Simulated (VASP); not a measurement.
A run of VASP 6.6.1:

Contents of INCAR:

```
SYSTEM = HfO2
PREC = Accurate
ENCUT = 600
EDIFF = 1E-6
ISMEAR = 0
SIGMA = 0.02
LREAL = .False.
LASPH = .True.
NELM = 120
ALGO = Normal
ISIF = 2
LWAVE = .False.
LCHARG = .False.
GGA = PE
IVDW = 12
NBANDS = 18
GGA_COMPAT = .False.
```

KPOINTS

```
Automatic mesh
0
Gamma
  8 8 8
  0 0 0
```

Contents of POSCAR:

```
HfO2
1.0
    0.0000000000      2.5366833155      2.5366833155
    2.5366833155      0.0000000000      2.5366833155
    2.5366833155      2.5366833155      0.0000000000
Hf O
1 2
Direct
    0.0000000000      0.0000000000      0.0000000000
    0.2500000000      0.2500000000      0.2500000000
    0.7500000000      0.7500000000      0.7500000000
```

Potentials or basis: VASP PAW PBE potentials, release 64 (Hf_pv, O).

Run with:

```sh
$ cat potpaw_PBE.64/Hf_pv/POTCAR potpaw_PBE.64/O/POTCAR > POTCAR
$ mpirun -np 1 vasp_std > vasp.out
```

Hardware: 1 thread of Intel Xeon 8481C, on a shared host.

Problem. How long does it take, and how much memory?

Solution. Run time: 26 s on 1 thread of Intel Xeon 8481C (shared host), peak memory 0.19 GiB. Counts: scf iterations 13, k points 29.
